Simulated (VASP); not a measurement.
# Zr2O: single point with r2SCAN

Zr2O:

```
Zr O
1.0
     5.23338    0.00000    0.00000
     0.00000    5.23338    0.00000
     0.00000    0.00000    4.45807
Zr O
4 2
Cartesian
  1.3083 1.3083 3.3436
  3.9250 1.3083 1.1145
  1.3083 3.9250 1.1145
  3.9250 3.9250 3.3436
  0.0000 0.0000 0.0000
  2.6167 2.6167 2.2290
```

This cell differs from its parent crystal: strain +0.080 along x and y, -0.080 along z.

- Program: VASP 6.6.1
- Task: single point
- Functional: r2SCAN
- Potentials or basis: VASP PAW PBE potentials, release 64 (Zr_sv, O)
- Cutoff: 520 eV
- k mesh: 10 × 10 × 10
- Occupations: gaussian, width 0.15 eV
- Spin: no spin polarisation

```
Pressure               : -9.3 GPa
Band gap on the k mesh : zero (bands 30 and 31 overlap by 1.24 eV)
```

Stress tensor (GPa, compression positive):
```
-12.30   0.00   0.00
  0.00 -12.30   0.00
  0.00   0.00  -3.39
```

Levels at points of the mesh, in eV from the Fermi level:
| k point | band 26 | band 27 | band 28 | band 29 | band 30 | band 31 | band 32 | band 33 | band 34 | band 35 |
| --- | --- | --- | --- | --- | --- | --- | --- | --- | --- | --- |
| (0.00, 0.00, 0.00) | -1.82 | -1.68 | -1.68 | -1.46 | -1.07 | 0.95 | 1.58 | 1.93 | 1.93 | 2.16 |
| (0.50, 0.00, 0.00) | -2.93 | -0.66 | -0.66 | -0.24 | -0.24 | -0.13 | -0.13 | 0.98 | 0.98 | 1.72 |
| (0.50, 0.50, 0.00) | -2.14 | -1.41 | -1.41 | 0.12 | 0.12 | 0.32 | 0.32 | 1.00 | 1.00 | 1.22 |
| (0.00, 0.00, 0.50) | -2.28 | -0.75 | -0.75 | 0.06 | 0.06 | 0.12 | 0.12 | 2.05 | 2.05 | 2.11 |
| (0.50, 0.00, 0.50) | -1.70 | -1.46 | -1.46 | 0.03 | 0.03 | 0.33 | 0.33 | 0.93 | 0.93 | 1.89 |
| (0.50, 0.50, 0.50) | -2.50 | -1.91 | -0.16 | -0.04 | 0.97 | 0.97 | 1.12 | 1.12 | 1.29 | 1.66 |

Run time: 51 min on 1 thread of Oxide Virtual Turin-like Processor, with other jobs on the host, peak memory 0.53 GiB.

Caveat: the cell differs from its parent crystal (strain +0.080 along x and y, -0.080 along z); the stress differs along the axes, from -12 to -3 GPa; the PAW data sets were made with another functional, which shifts forces and pressure a little.
